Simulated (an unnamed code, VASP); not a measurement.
Two plane-wave programs on WC

The input INCAR:

```
SYSTEM = WC
PREC = Accurate
ENCUT = 1300
EDIFF = 1E-6
ISMEAR = -1
SIGMA = 0.1
LREAL = .False.
LASPH = .True.
NELM = 120
ALGO = Normal
ISIF = 2
LWAVE = .False.
LCHARG = .True.
GGA = CA
LELF = .True.
LVHAR = .True.
NBANDS = 16
GGA_COMPAT = .False.
```

KPOINTS

```
Automatic mesh
0
Gamma
  9 9 8
  0 0 0
```

File POSCAR:

```
WC
1.0
    2.9065000000      0.0000000000      0.0000000000
   -1.4532500000      2.5171030000      0.0000000000
    0.0000000000      0.0000000000      2.8366000000
W C
1 1
Direct
    0.0000000000      0.0000000000      0.0000000000
    0.6666670000      0.3333330000      0.5000000000
```

Input for the unnamed code:

```yaml
crystal:
  lattice:
    - [2.9065, 0.0, 0.0]
    - [-1.45325, 2.517103, 0.0]
    - [0.0, 0.0, 2.8366]
  atoms:
    - { symbol: W, position: [0.0, 0.0, 0.0] }
    - { symbol: C, position: [0.666667, 0.333333, 0.5] }
kpoints:
  mp_grid: { grid: [9, 9, 8] }
hamiltonian:
  xc: lda
scf:
  occupations: { method: fermi_dirac, width: 0.1 }
output:
  forces: true
  stress: true
  eigenvalues: true
```

Alike in both runs: task single point; functional LDA; k mesh 9 × 9 × 8; occupations fermi-dirac, width 0.1 eV; no spin polarisation.

```csv
,VASP,unnamed code
version,VASP 6.6.1,unnamed code
potentials or method,"VASP PAW LDA potentials, release 64 (W_sv, C_h)","plane waves, PAW"
plane-wave cutoff (eV),1300,420
valence electrons in the cell,18,18
```

|  | VASP | unnamed code | unnamed code less VASP |
| --- | --- | --- | --- |
| gap on the k mesh at the Fermi level (eV) | none | none | - |
| pressure (GPa) | -7.4 | -9.8 | -2.38 |
| traceless stress, the component that is largest in VASP (GPa) | -1.69 | -1.88 | -0.193 |

LDA's correlation is that of Perdew and Zunger in VASP and of Perdew and Wang (1992) in the unnamed code. A gap of «none» marks a metal or a gap that the smearing closes. The unnamed code's warnings: structure snapped to symmetry.

Spin-orbit coupling is off throughout.

How long it took:

- unnamed code: 1.4 s of wall time on 1 thread of an Arm Neoverse V2, started by `dft run input.yaml --threads 1 --pin off --max-ram 3072MiB --backend cpu --events-out ev --progress --plain --runs-dir out`.

Each run was timed once on a host shared with other jobs, which can slow it. A time includes anything else that the run computed. The unnamed code was a development build. These times show the scale of the cost.
